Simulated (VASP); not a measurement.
Crystal: DyMgF.

```
CELL_PARAMETERS angstrom
3.25459 0.00000 0.00000
0.00000 3.25459 0.00000
0.00000 0.00000 4.57172
ATOMIC_POSITIONS crystal
Dy 0.50000 0.50000 0.00000
Mg 0.50000 0.50000 0.50000
F 0.00000 0.00000 0.00000
```

The cell was generated, and may not be a known phase.

* Program: VASP 6.6.1
* Task: relaxation of cell and atoms
* Functional: PBE
* Potentials or basis: VASP PAW PBE potentials, release 64 (Dy_3, Mg, F), 4f in core
* Cutoff: 600 eV
* k mesh: 6 × 6 × 4
* Occupations: gaussian, width 0.2 eV
* Spin: no spin polarisation

At the start: pressure 32.7 GPa; volume 16.14 Å³/atom.

Problem. How do energy, volume and symmetry change on relaxing?

Solution. Over 4 steps the energy falls by 1239.7 meV/atom and the volume is 22.90 Å³/atom (+41.9 %); space group P4/mmm (No. 123, to 0.1 Å) before and after.

Step by step:
| step | energy change (eV) | largest force (eV/Å) | pressure (GPa) | volume (Å³) |
| --- | --- | --- | --- | --- |
| 1 | 0.0000 | 0.0000 | 32.72 | 48.43 |
| 2 | -3.6252 | 0.0000 | -3.76 | 72.69 |
| 3 | -3.7046 | 0.0000 | 1.12 | 67.14 |
| 4 | -3.7191 | 0.0000 | -0.35 | 68.70 |

Final structure:
```
CELL_PARAMETERS angstrom
3.32895 0.00000 0.00000
0.00000 3.32895 0.00000
0.00000 0.00000 6.19946
ATOMIC_POSITIONS crystal
Dy 0.50000 0.50000 0.00000
Mg 0.50000 0.50000 0.50000
F 0.00000 0.00000 0.00000
```

Caveat: the volume moved by over 15 % at a fixed basis, so the end points are rough; the run has no spin polarisation.

Cost: the PBE cell relaxation behind this (3 atoms in its input) took 1.8 min of wall time on one MPI rank of AMD EPYC 7R13 (Zen 3). Command: `mpirun -np 1 vasp_std > vasp.out`. The host was shared, so the time is rough.
